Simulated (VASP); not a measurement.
## Ni: single point with r2SCAN

The system is Ni.

```
Ni
1.0
    -1.76730   -3.53460   -1.76730
    -1.76730    0.00000   -1.76730
     1.76730    0.00000   -1.76730
Ni
2
Cartesian
  0.0000 0.0000 0.0000
  0.0000 -1.7673 -1.7673
```

```yaml
Program: VASP 6.6.1
Task: single point
Functional: r2SCAN
Potentials_or_basis: VASP PAW PBE potentials, release 64 (Ni)
Cutoff: 520 eV
k_mesh: 8 × 14 × 11
Occupations: fermi-dirac, width 0.1 eV
Spin: no spin polarisation
```

| Property | Result |
| --- | --- |
| Pressure | -10.9 GPa |
| Band gap on the k mesh | zero (band 10 reaches 8.94 eV, above the bottom of band 11 at 8.18 eV) |

Levels at points of the mesh, in eV from the Fermi level:
```tsv
k point	band 7	band 8	band 9	band 10	band 11	band 12	band 13	band 14
(0.00, 0.00, 0.00)	-0.83	-0.83	-0.11	0.17	0.17	2.72	9.76	15.64
(0.50, 0.00, 0.00)	-0.99	-0.99	-0.99	-0.99	-0.48	-0.48	20.18	20.18
(0.00, 0.50, 0.00)	-0.13	-0.13	-0.05	-0.05	-0.05	-0.05	6.24	6.24
(0.50, 0.50, 0.00)	-1.27	-1.27	-0.77	-0.77	1.45	1.45	12.11	12.11
```

It took 6.8 min on 1 thread of Intel Xeon 6975P-C (shared host), peak memory 0.3 GiB.

Caveat: the PAW data sets were made with another functional, which shifts forces and pressure a little; the run has no spin polarisation. Spin polarisation is off, so any magnetic state and its effect on volume and gap are missing.
